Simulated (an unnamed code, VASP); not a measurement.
## AlGaN2 in VASP and in the unnamed code

Contents of POSCAR:

```
AlGaN2
1.0
    3.1629486930     -0.1122600190     -0.1642377027
   -1.6786943747      2.7093685593      0.1068593570
   -0.2661452759      0.0462939076      5.1039232982
Al Ga N
1 1 2
Direct
    0.0010928149      0.0575396458      0.9925407052
    0.6973140410      0.2848083084      0.5124772694
    0.6839773977      0.3672275062      0.1289650979
   -0.0490509203     -0.0429087936      0.6024169375
```

File INCAR.step1:

```
  PREC = Accurate
  ENCUT = 660
  ISMEAR = 0
  SIGMA = 0.05
  LREAL = False
  LASPH = True
  NELM = 120
  NBANDS = 21
  GGA = PE
  ALGO = Normal
  EDIFF = 1E-5
  LWAVE = True
  LCHARG = False
  GGA_COMPAT = False
```

INCAR.step2

```
  PREC = Accurate
  ENCUT = 660
  EDIFF = 1E-6
  ISMEAR = 0
  SIGMA = 0.05
  LREAL = False
  LASPH = True
  NELM = 120
  ALGO = Normal
  ISIF = 2
  LWAVE = False
  LCHARG = False
  METAGGA = R2SCAN
  LMIXTAU = True
  NBANDS = 21
  ISTART = 1
  GGA_COMPAT = False
```

The input KPOINTS:

```
regular mesh
0
Gamma
  12 12 6
```

Input for the unnamed code:

```yaml
crystal:
  lattice:
    - [3.162948693, -0.112260019, -0.1642377027]
    - [-1.6786943747, 2.7093685593, 0.106859357]
    - [-0.2661452759, 0.0462939076, 5.1039232982]
  atoms:
    - { symbol: Al, position: [0.0010928149, 0.0575396458, 0.9925407052] }
    - { symbol: Ga, position: [0.697314041, 0.2848083084, 0.5124772694] }
    - { symbol: "N", position: [0.6839773977, 0.3672275062, 0.1289650979] }
    - { symbol: "N", position: [-0.0490509203, -0.0429087936, 0.6024169375] }
basis:
  ecutwfc: 500
kpoints:
  mp_grid: { grid: [12, 12, 6] }
hamiltonian:
  xc: r2scan
scf:
  occupations: { method: gaussian, width: 0.05 }
output:
  forces: true
  stress: true
  eigenvalues: true
```

Change from the starting cell: all atoms moved at random (sigma 0.15 Å a component), cell strained at random (sigma 0.03).

Alike in both runs: task single point; functional r2SCAN; k mesh 12 × 12 × 6; occupations gaussian, width 0.05 eV; no spin polarisation.

|  | VASP | unnamed code |
| --- | --- | --- |
| version | VASP 6.6.1 | unnamed code |
| potentials or method | VASP PAW PBE potentials, release 64 (Al, Ga_d, N), cutoff 660 eV | scalar-relativistic, plane waves, PAW |
| valence electrons in the cell | 26 | 26 |

VASP gave:

- gap on the k mesh at the Fermi level (eV): 2.62
- least direct gap on the mesh (eV): 2.62
- pressure (GPa): 11.7
- traceless stress, the component that is largest in VASP (GPa): 18.47
- rms of the force components (eV/Å): 3.089

Question: What did the unnamed code give for the same quantities?

Answer: gap on the k mesh at the Fermi level (eV): 2.61; least direct gap on the mesh (eV): 2.61; pressure (GPa): 11.3; traceless stress, the component that is largest in VASP (GPa): 18.38; rms of the force components (eV/Å): 3.061.

VASP's potentials were made for PBE, not for r2SCAN. Atom by atom the forces differ by 0.038 eV/Å (rms over components).

Run times:

- unnamed code: 37 s of wall time on 2 threads of an Intel Xeon Platinum 8259CL (Skylake/Cascade Lake), started by `dft run input.yaml --threads 2 --pin off --max-ram 5120MiB --backend cpu --events-out ev --progress --plain --runs-dir out`.

Each time is that of a single run on a shared host, so it is rough. A run may also have computed things that aren't shown. The unnamed code was a development build.
